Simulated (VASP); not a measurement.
Input of a VASP 6.6.1 run:

The input INCAR:

```
PREC = Accurate
ENCUT = 520
EDIFF = 1E-8
ISMEAR = -1
SIGMA = 0.03
LREAL = False
LASPH = True
NELM = 80
ALGO = Normal
ISIF = 2
LWAVE = False
LCHARG = False
GGA = PS
LEFG = True
NBANDS = 15
```

The input KPOINTS:

```
Automatic mesh
0
Gamma
  7 7 7
```

POSCAR

```
RbBr
1.0
    0.0000000000      3.3932250000      3.4275000000
    3.3932250000      0.0000000000      3.4275000000
    3.3932250000      3.3932250000      0.0000000000
Rb Br
1 1
Direct
    0.0000000000      0.0000000000      0.0000000000
    0.5000000000      0.5000000000      0.5000000000
```

Potentials or basis: VASP PAW PBE potentials, release 64 (Rb_sv, Br).

Run with:

```console
$ cat potpaw_PBE.64/Rb_sv/POTCAR potpaw_PBE.64/Br/POTCAR > POTCAR
$ mpirun -np 1 vasp_std > vasp.out
```

Predict the pressure.

0.3 GPa.

What does it give for the band gap on the k mesh?

4.25 eV.

Electric field gradients, principal values (V/Å²):
```csv
atom,least,middle,greatest (by size)
1 Rb,-1.626,-1.626,3.253
2 Br,-1.240,-1.240,2.480
```

Caveat: the cell differs from its parent crystal (equal xx and yy strain of -1 %); without QUAD_EFG the Cq values of the log hold for a quadrupole moment of 1 mb, not for the nuclei; the PAW data sets were made with another functional, which shifts forces and pressure a little.

Cost: the VASP run behind this (2 atoms in its input) took 55 s of wall time on one MPI rank of Intel Xeon Platinum 8259CL (Skylake/Cascade Lake). The host was shared with other jobs.
